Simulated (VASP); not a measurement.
Set up this calculation in VASP 6.6.1, as the native input.

```
Task                   : single point
Functional             : PBE
Potentials or basis    : VASP PAW PBE potentials, release 64 (S, Hf_pv, Zr_sv)
Cutoff                 : 400 eV
k mesh                 : 12 × 12 × 1
Occupations            : gaussian, width 0.04 eV
Spin                   : no spin polarisation
Dipole correction      : yes
Further INCAR settings : ALGO = Normal; EDIFF = 1e-06; NBANDS = 32; NELMDL = -8
```

The structure of HfZrS4 (an interface model) lies in POSCAR:

```
HfZrS4
1.0
    3.6412540020      0.0000000000      0.0000000000
   -1.8206270010      3.1534184674      0.0000000000
    0.0000000000      0.0000000000     23.9800000000
S Hf Zr
4 1 1
Direct
    0.3333333333      0.6666666667      0.3145598124
    0.6666666667      0.3333333333      0.4349246051
    0.0000000000      0.0000000000      0.5639594622
    0.3333333333      0.6666666667      0.6857200399
    0.0000000000      0.0000000000      0.3747604277
    0.6666666667      0.3333333333      0.6248246102
```

One way to write it, as run:

INCAR

```
PREC = Accurate
ENCUT = 400
EDIFF = 1E-6
ISMEAR = 0
SIGMA = 0.04
LREAL = F
LASPH = T
NELM = 120
ALGO = Normal
ISIF = 2
LWAVE = F
LCHARG = F
LDIPOL = T
IDIPOL = 3
DIPOL = 0.5 0.5 0.500
GGA = PE
NBANDS = 32
GGA_COMPAT = F
NELMDL = -8
```

KPOINTS

```
Automatic mesh
0
Gamma
  12 12 1
```

Potentials or basis: VASP PAW PBE potentials, release 64 (S, Hf_pv, Zr_sv).

Command:

```bash
$ cat potpaw_PBE.64/S/POTCAR potpaw_PBE.64/Hf_pv/POTCAR potpaw_PBE.64/Zr_sv/POTCAR > POTCAR
$ mpirun -np 1 vasp_std > vasp.out
```

It gave:

* Largest force: 0.107 eV/Å
* Band gap on the k mesh: 1.02 eV (least direct gap 1.68 eV)

Caveat: spin-orbit coupling is left out, which moves the levels of the heavy elements.

It took 3.6 min on 1 thread of Intel(R) Xeon(R) Processor (Emerald Rapids), on a shared host, peak memory 0.35 GiB.
